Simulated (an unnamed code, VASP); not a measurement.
# Bi in VASP and in the unnamed code

The input INCAR:

```
ALGO     = Normal         # electronic algorithm
DIPOL    = 0.5 0.5 0.500
EDIFF    = 1E-6           # SCF threshold, eV
ENCUT    = 520            # plane-wave cutoff, eV
GGA      = PE             # functional
IDIPOL   = 3            
ISIF     = 2              # what is computed and relaxed
ISMEAR   = 0              # smearing method
LASPH    = T              # aspherical terms in the spheres
LCHARG   = T              # write CHGCAR
LDIPOL   = T            
LELF     = T              # ELF
LREAL    = F              # projectors in reciprocal space
LVACPOTAV= T            
LVHAR    = T            
LWAVE    = F              # write WAVECAR
NBANDS   = 22             # bands
NELM     = 80             # most SCF steps
PREC     = Accurate       # precision mode
SIGMA    = 0.02           # smearing width, eV
```

File KPOINTS:

```
k-points
0
Gamma
  9 9 1
```

Contents of POSCAR:

```
Bi
1.0
    4.0700000000      0.0000000000      0.0000000000
   -2.0350000000      3.5247233934      0.0000000000
    0.0000000000      0.0000000000     28.0000000000
Bi
2
Direct
    0.3333333333      0.6666666667      0.5131964286
    0.6666666667      0.3333333333      0.4868035714
```

Input for the unnamed code:

```yaml
crystal:
  lattice:
    - [4.07, 0.0, 0.0]
    - [-2.035, 3.5247233934, 0.0]
    - [0.0, 0.0, 28.0]
  atoms:
    - { symbol: Bi, position: [0.3333333333, 0.6666666667, 0.5131964286] }
    - { symbol: Bi, position: [0.6666666667, 0.3333333333, 0.4868035714] }
  periodic: [true, true, false]
basis:
  ecutwfc: 420
kpoints:
  mp_grid: { grid: [9, 9, 1] }
hamiltonian:
  xc: pbe
scf:
  occupations: { method: gaussian, width: 0.02 }
output:
  forces: true
  stress: true
  eigenvalues: true
```

Alike in both runs: task single point; functional PBE; k mesh 9 × 9 × 1; occupations gaussian, width 0.02 eV; no spin polarisation.

|  | VASP | unnamed code |
| --- | --- | --- |
| version | VASP 6.6.1 | unnamed code |
| potentials or method | VASP PAW PBE potentials, release 64 (Bi_d), cutoff 520 eV | scalar-relativistic, plane waves, PAW |
| valence electrons in the cell | 30 | 30 |

```csv
,VASP,unnamed code,unnamed code less VASP
rms of the force components (eV/Å),4.619,4.641,+0.0217
"work function, face that differs most (eV)",3.48,3.48,+0.002
```

Atom by atom the forces differ by 0.022 eV/Å (rms over components). With one functional, cell and mesh, what is left measures potentials, basis and numerics.

Neither program's run includes spin-orbit coupling.

Time and hardware:

- unnamed code: 3.5 s of wall time on 1 thread of an Intel Xeon 6975P-C (Granite Rapids), started by `dft run input.yaml --threads 1 --pin off --max-ram 3072MiB --backend cpu --events-out ev --progress --plain --runs-dir out`.

Each time is that of a single run on a host shared with other jobs, which can slow it. A time includes anything else that the run computed. The unnamed code was a development build. These times show the scale of the cost.
